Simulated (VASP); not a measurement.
# MoSeS in VASP: single point with LDA

Aim: the single point of MoSeS with LDA.

All numbers are computed with VASP 6.6.1; they aren't measurements. Logs are shortened: lines on timing, memory, paths and dates and some standing lists are left out, and cuts for length are marked.

### 1 The cell of the first run

The cell holds a sheet with vacuum, 3 atoms: a = 3.181 Å, b = 3.181 Å, c = 30.200 Å, α = 90.00°, β = 90.00°, γ = 120.00°.

### 2 Single point, LDA

Input file INCAR:

```
SYSTEM = MoSeS
  ALGO = Normal
  DIPOL = 0.5 0.5 0.284
  EDIFF = 1E-6
  ENCUT = 400
  GGA_COMPAT = .FALSE.
  IDIPOL = 3
  ISIF = 2
  ISMEAR = 0
  LASPH = .TRUE.
  LCHARG = .TRUE.
  LDIPOL = .TRUE.
  LELF = .TRUE.
  LREAL = .FALSE.
  LVACPOTAV = .TRUE.
  LVHAR = .TRUE.
  LWAVE = .FALSE.
  NBANDS = 20
  NELM = 120
  NELMDL = -8
  PREC = Accurate
  SIGMA = 0.03
```

Input file KPOINTS:

```
k-points
0
G
  12 12 1
  0 0 0
```

Input file POSCAR:

```
MoSeS
1.0
    3.1813145271      0.0000000000      0.0000000000
   -1.5906572636      2.7550991979      0.0000000000
    0.0000000000      0.0000000000     30.1999999990
S Mo Se
1 1 1
Direct
    0.6666666667      0.3333333333      0.2318142410
    0.3333333333      0.6666666667      0.2821020005
    0.6666666667      0.3333333333      0.3380705135
```

Potentials or basis: VASP PAW LDA potentials, release 64 (S, Mo_sv, Se).

Command:

```
$ cat potpaw_LDA.64/S/POTCAR potpaw_LDA.64/Mo_sv/POTCAR potpaw_LDA.64/Se/POTCAR > POTCAR
$ mpirun -np 1 vasp_std > vasp.out
```

OUTCAR:

```text
SYSTEM = MoSeS
   EDIFF = 1E-6
   ENCUT = 400
   ISIF = 2
   ISMEAR = 0
   LASPH = .TRUE.
   LREAL = .FALSE.
   NELM = 120
   NELMDL = -8
   PREC = Accurate

 ion  position               nearest neighbor table
   1  0.667  0.333  0.232-   2 2.38   2 2.38   2 2.38
   2  0.333  0.667  0.282-   1 2.38   1 2.38   1 2.38   3 2.50   3 2.50   3 2.50
   3  0.667  0.333  0.338-   2 2.50   2 2.50   2 2.50

  LATTYP: Found a hexagonal cell.
 ALAT       =     3.1813145271
 C/A-ratio  =     9.4929312213

  Lattice vectors:

 A1 = (   3.1813145271,   0.0000000000,   0.0000000000)
 A2 = (  -1.5906572636,   2.7550991979,   0.0000000000)
 A3 = (   0.0000000000,   0.0000000000,  30.1999999990)

Analysis of symmetry for initial positions (statically):
=====================================================================
 Subroutine PRICEL returns:
 Original cell was already a primitive cell.

 Routine SETGRP: Setting up the symmetry group for a
 hexagonal supercell.

 Subroutine GETGRP returns: Found  6 space group operations
 (whereof  6 operations were pure point group operations)
 out of a pool of 24 trial point group operations.

The static configuration has the point symmetry C_3v.

Analysis of symmetry for dynamics (positions and initial velocities):
=====================================================================
 Subroutine PRICEL returns:
 Original cell was already a primitive cell.

 Routine SETGRP: Setting up the symmetry group for a
 hexagonal supercell.

 Subroutine GETGRP returns: Found  6 space group operations
 (whereof  6 operations were pure point group operations)
 out of a pool of 24 trial point group operations.

The dynamic configuration has the point symmetry C_3v.

 Subroutine INISYM returns: Found  6 space group operations
 (whereof  6 operations are pure point group operations),
 and found     1 'primitive' translations

----------------------------------------------------------------------------------------

                                     Primitive cell

  volume of cell :     264.6981

  direct lattice vectors                    reciprocal lattice vectors
     3.181314527  0.000000000  0.000000000     0.314335471  0.181481669  0.000000000
    -1.590657264  2.755099198  0.000000000     0.000000000  0.362963337  0.000000000
     0.000000000  0.000000000 30.199999999     0.000000000  0.000000000  0.033112583

  length of vectors
     3.181314527  3.181314527 30.199999999     0.362963337  0.362963337  0.033112583

  position of ions in fractional coordinates (direct lattice)
     0.666666667  0.333333333  0.231814241
     0.333333333  0.666666667  0.282102000
     0.666666667  0.333333333  0.338070513

  ion indices of the primitive-cell ions
   primitive index   ion index
                 1           1
                 2           2
                 3           3

----------------------------------------------------------------------------------------

 KPOINTS: k-points

Automatic generation of k-mesh.
 Grid dimensions read from file:
 generate k-points for:   12   12    1

 Generating k-lattice:

  Cartesian coordinates                     Fractional coordinates (reciprocal lattice)
     0.026194623  0.015123472  0.000000000     0.083333333  0.000000000  0.000000000
     0.000000000  0.030246945  0.000000000     0.000000000  0.083333333  0.000000000
     0.000000000  0.000000000  0.033112583     0.000000000  0.000000000  1.000000000

  Length of vectors
     0.030246945  0.030246945  0.033112583

  Shift w.r.t. Gamma in fractional coordinates (k-lattice)
     0.000000000  0.000000000  0.000000000

 Subroutine IBZKPT returns following result:
 ===========================================

 Found     19 irreducible k-points:

 Following reciprocal coordinates:
            Coordinates               Weight
  0.000000  0.000000  0.000000      1.000000
  0.083333  0.000000  0.000000      6.000000
  0.166667  0.000000  0.000000      6.000000
  0.250000  0.000000  0.000000      6.000000
  0.333333  0.000000  0.000000      6.000000
  0.416667  0.000000  0.000000      6.000000
[... 11 lines left out ...]
  0.333333  0.250000  0.000000     12.000000
  0.333333  0.333333  0.000000      2.000000
   k-points           NKPTS =     19   k-points in BZ     NKDIM =     19   number of bands    NBANDS=     20
   number of dos      NEDOS =    301   number of ions     NIONS =      3
   total plane-waves  NPLWV = 115200
   dimension x,y,z NGX =    24 NGY =   24 NGZ =  200
   dimension x,y,z NGXF=    48 NGYF=   48 NGZF=  400
   ions per type =               1   1   1
   NGX,Y,Z   is equivalent  to a cutoff of  12.54, 12.54, 11.01 a.u.
   NGXF,Y,Z  is equivalent  to a cutoff of  25.08, 25.08, 22.02 a.u.
 SYSTEM =  MoSeS
   PREC   = accura    normal or accurate (medium, high low for compatibility)
   ISTART =      0    job   : 0-new  1-cont  2-samecut
   ICHARG =      2    charge: 1-file 2-atom 10-const
   ISPIN  =      1    spin polarized calculation?
   LNONCOLLINEAR =      F non collinear calculations
   LSORBIT =      F    spin-orbit coupling
   LASPH  =      T    aspherical Exc in radial PAW
   ENCUT  =  400.0 eV  29.40 Ry    5.42 a.u.   5.19  5.19 49.25*2*pi/ulx,y,z
   NELM   =    120;   NELMIN=  2; NELMDL= -8     # of ELM steps
   EDIFF  = 0.1E-05   stopping-criterion for ELM
   LREAL  =      F    real-space projection
   EDIFFG = 0.1E-04   stopping-criterion for IOM
   NSW    =      0    number of steps for IOM
   IBRION =     -1    ionic relax: 0-MD 1-quasi-New 2-CG
   NFREE  =      0    steps in history (QN), initial steepest desc. (CG)
   ISIF   =      2    stress and relaxation
   ISYM   =      2    0-nonsym 1-usesym 2-fastsym
   POTIM  = 0.5000    time-step for ionic-motion
   TEBEG  =    0.0;   TEEND  =   0.0 temperature during run
   PSTRESS=    0.0 pullay stress
   NELECT =      26.0000    total number of electrons
   NUPDOWN=      -1.0000    fix difference up-down
   EMIN   =  10.00;   EMAX   =-10.00  energy-range for DOS
   EFERMI =   0.00;   METHOD = LEGACY
   ISMEAR =     0;   SIGMA  =   0.03  broadening in eV -4-tet -1-fermi 0-gaus
   EFERMI_NEDOS =   21; number of points for ismear=-14 and -15
   IALGO  =     38    algorithm
   IMIX   =      4    mixing-type and parameters
     AMIX     =   0.40;   BMIX     =  1.00
     AMIX_MAG =   1.60;   BMIX_MAG =  1.00
  volume/ion in A,a.u.               =      88.23       595.42
  Fermi-wavevector in a.u.,A,eV,Ry     =   0.755351  1.427407  7.762881  0.570556
  Thomas-Fermi vector in A             =   1.853226
   LORBIT       =      0    0 simple, 1 ext, 2 COOP (PROOUT), +10 PAW based schemes
   GGA     = CA    functional components
   LHFCALC =     F    Hartree Fock is set to
   AEXX    =    0.0000 exact exchange contribution
   IVDW    =     0    specifies the selected vdW correction
   LEPSILON=     F    determine dielectric tensor
   LRPA    =     F    only Hartree local field effects (RPA)
 non-spin polarized calculation
 Gauss-broadening in eV      SIGMA  =   0.03
  energy-cutoff  :      400.00
  volume of cell :      264.70
 maximum number of plane-waves:      4846
 NGX is ok and might be reduce to    24

 number of electron      26.0000000 magnetization

 dipolmoment           0.000000      0.000000     -0.033817 electrons x Angstroem

 Free energy of the ion-electron system (eV)
  ---------------------------------------------------
  ext. energy  EPLUGINS =         0.00000000
  ---------------------------------------------------
  free energy    TOTEN  =       -23.41222200 eV

  energy without entropy =      -23.41222200  energy(sigma->0) =      -23.41222200

 E-fermi :  -3.1104     XC(G=0):  -2.6928

 val. band max:       -3.2665737321   @ k =   0.3333   0.3333   0.0000
 cond. band min:      -1.5070852390   @ k =   0.3333   0.3333   0.0000
 fundamental gap:      1.7594884931
 Fermi energy:        -3.1103791801

 k-point     1 :       0.0000    0.0000    0.0000
  band No.  band energies     occupation
      1     -63.6280      2.00000
      2     -38.0304      2.00000
      3     -37.7572      2.00000
      4     -37.7572      2.00000
      5     -17.6990      2.00000
      6     -16.2652      2.00000
[... 12 lines left out ...]
     19       2.4554      0.00000
     20       2.5379      0.00000

 k-point     2 :       0.0833    0.0000    0.0000
  band No.  band energies     occupation
      1     -63.6253      2.00000
      2     -38.0250      2.00000
      3     -37.7838      2.00000
      4     -37.7632      2.00000
      5     -17.5920      2.00000
      6     -16.2127      2.00000
[... 12 lines left out ...]
     19       2.6169      0.00000
     20       2.6884      0.00000

 k-point     3 :       0.1667    0.0000    0.0000
  band No.  band energies     occupation
      1     -63.6181      2.00000
      2     -38.0102      2.00000
      3     -37.8560      2.00000
      4     -37.7796      2.00000
      5     -17.2860      2.00000
      6     -16.0634      2.00000
[... 12 lines left out ...]
     19       3.0333      0.00000
     20       3.0883      0.00000

 k-point     4 :       0.2500    0.0000    0.0000
  band No.  band energies     occupation
      1     -63.6082      2.00000
      2     -37.9899      2.00000
      3     -37.9534      2.00000
      4     -37.8020      2.00000
      5     -16.8274      2.00000
      6     -15.8423      2.00000
[... 12 lines left out ...]
     19       3.6425      0.00000
     20       3.7251      0.00000

 k-point     5 :       0.3333    0.0000    0.0000
  band No.  band energies     occupation
      1     -63.5983      2.00000
      2     -38.0494      2.00000
      3     -37.9695      2.00000
      4     -37.8244      2.00000
      5     -16.3044      2.00000
      6     -15.5942      2.00000
[... 12 lines left out ...]
     19       4.2090      0.00000
     20       4.4715      0.00000

 k-point     6 :       0.4167    0.0000    0.0000
  band No.  band energies     occupation
      1     -63.5910      2.00000
      2     -38.1186      2.00000
      3     -37.9545      2.00000
      4     -37.8406      2.00000
      5     -15.8645      2.00000
      6     -15.3842      2.00000
[... 12 lines left out ...]
     19       4.2447      0.00000
     20       4.4735      0.00000

 k-point     7 :       0.5000    0.0000    0.0000
  band No.  band energies     occupation
      1     -63.5884      2.00000
      2     -38.1437      2.00000
      3     -37.9490      2.00000
      4     -37.8466      2.00000
      5     -15.6900      2.00000
      6     -15.2952      2.00000
[... 12 lines left out ...]
     19       4.4651      0.00000
     20       4.7355      0.00000
[... 162 lines left out ...]
 k-point    15 :       0.3333    0.1667    0.0000
  band No.  band energies     occupation
      1     -63.5884      2.00000
      2     -38.0956      2.00000
      3     -37.9490      2.00000
      4     -37.8966      2.00000
      5     -15.7131      2.00000
      6     -15.2885      2.00000
[... 12 lines left out ...]
     19       4.9134      0.00000
     20       5.4518      0.00000

 k-point    16 :       0.4167    0.1667    0.0000
  band No.  band energies     occupation
      1     -63.5861      2.00000
      2     -38.1121      2.00000
      3     -37.9442      2.00000
      4     -37.9071      2.00000
      5     -15.5617      2.00000
      6     -15.2040      2.00000
[... 12 lines left out ...]
     19       5.4167      0.00000
     20       5.9112      0.00000

 k-point    17 :       0.2500    0.2500    0.0000
  band No.  band energies     occupation
      1     -63.5884      2.00000
      2     -38.0727      2.00000
      3     -37.9490      2.00000
      4     -37.9200      2.00000
      5     -15.7208      2.00000
      6     -15.2859      2.00000
[... 12 lines left out ...]
     19       4.9203      0.00000
     20       5.2465      0.00000

 k-point    18 :       0.3333    0.2500    0.0000
  band No.  band energies     occupation
      1     -63.5847      2.00000
      2     -38.0776      2.00000
      3     -37.9585      2.00000
      4     -37.9416      2.00000
      5     -15.4871      2.00000
      6     -15.1489      2.00000
[... 12 lines left out ...]
     19       4.7389      0.00000
     20       5.7812      0.00000

 k-point    19 :       0.3333    0.3333    0.0000
  band No.  band energies     occupation
      1     -63.5834      2.00000
      2     -38.0488      2.00000
      3     -38.0032      2.00000
      4     -37.9388      2.00000
      5     -15.4043      2.00000
      6     -15.0924      2.00000
[... 12 lines left out ...]
     19       3.9295      0.00000
     20       6.1262      0.00000

------------------------ aborting loop because EDIFF is reached ----------------------------------------

  FORCE on cell =-STRESS in cart. coord.  units (eV):
  Direction    XX          YY          ZZ          XY          YZ          ZX
  --------------------------------------------------------------------------------------
  -------------------------------------------------------------------------------------
  Total        0.0433987      0.0433987      0.0686507     -0.0000000      0.0000000     -0.0000000
  in kB        0.2626858      0.2626858      0.4155325     -0.0000000      0.0000000     -0.0000000
  external PRESSURE =       0.3136347 kB  Pullay stress =       0.0000000 kB

 VOLUME and BASIS-vectors are now :
 -----------------------------------------------------------------------------
  energy-cutoff  :      400.00
  volume of cell :      264.70
      direct lattice vectors                 reciprocal lattice vectors
     3.181314527  0.000000000  0.000000000     0.314335471  0.181481669  0.000000000
    -1.590657264  2.755099198  0.000000000     0.000000000  0.362963337  0.000000000
     0.000000000  0.000000000 30.199999999     0.000000000  0.000000000  0.033112583

 POSITION                                       TOTAL-FORCE (eV/Angst)
 -----------------------------------------------------------------------------------
      1.59066      0.91837      7.00079        -0.000000     -0.000000     -0.021206
     -0.00000      1.83673      8.51948         0.000000      0.000000     -0.056949
      1.59066      0.91837     10.20973        -0.000000      0.000000      0.078155
 -----------------------------------------------------------------------------------
    total drift:                               -0.000000     -0.000000      0.000830

  FREE ENERGIE OF THE ION-ELECTRON SYSTEM (eV)
  ---------------------------------------------------
  free  energy   TOTEN  =       -23.4122219992 eV

  energy  without entropy=      -23.4122219992  energy(sigma->0) =      -23.41222200

 vacuum level on the upper side and lower side of the slab         2.274         2.972
```

Run time: 2.5 min. Hardware: 1 thread of Intel Xeon 8481C, shared host; peak memory 0.29 GiB.

What came out:

- Free energy: -23.4122 eV
- Largest force: 0.078 eV/Å
- Band gap on the k mesh: 1.76 eV

Forces on the atoms (eV/Å):
```
S    0.000  0.000 -0.021
Mo   0.000  0.000 -0.057
Se   0.000  0.000  0.078
```
